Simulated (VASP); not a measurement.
Input of a VASP 6.6.1 run:

File POSCAR:

```
Nb
1.0
    0.0000000000      2.1150000000      2.1467250000
    2.1150000000      0.0000000000      2.1467250000
    2.1150000000      2.1150000000      0.0000000000
Nb
1
Direct
    0.0000000000      0.0000000000      0.0000000000
```

The input INCAR.step1:

```
PREC = Accurate ; ENCUT = 520
ISMEAR = 0 ; SIGMA = 0.15
LREAL = False ; LASPH = True
NELM = 80 ; NBANDS = 12
GGA = PE ; ALGO = Normal
EDIFF = 1E-4 ; LWAVE = True
LCHARG = False
```

INCAR.step2

```
PREC = Accurate ; ENCUT = 520
EDIFF = 1E-7 ; ISMEAR = 0
SIGMA = 0.15 ; LREAL = False
LASPH = True ; NELM = 80
ALGO = Normal ; ISIF = 2
LWAVE = False ; LCHARG = True
METAGGA = R2SCAN ; LMIXTAU = True
LELF = True ; LVHAR = True
NBANDS = 12 ; ISTART = 1
```

KPOINTS

```
regular mesh
0
Gamma
  20 20 20
```

Potentials or basis: VASP PAW PBE potentials, release 64 (Nb_sv).

The run is started by

```bash
$ cat potpaw_PBE.64/Nb_sv/POTCAR > POTCAR
$ cp INCAR.step1 INCAR
$ mpirun -np 1 vasp_std > vasp.out
$ cp INCAR.step2 INCAR
$ mpirun -np 1 vasp_std > vasp.out
```

(1) What does it give for the band gap on the k mesh?

(2) Predict the pressure.

Results:

(1) zero (an odd number of electrons rules out a gap without spin polarisation).

(2) -4.6 GPa.

Caveat: the cell differs from its parent crystal (strain +0.000 along x and y, +0.015 along z); the cell stands under tension; the PAW data sets were made with another functional, which shifts forces and pressure a little.

Timing: the r2SCAN single point behind this took 2.9 min on one MPI rank of Intel Xeon 6975P-C (Granite Rapids). The host was shared, so the time is rough.
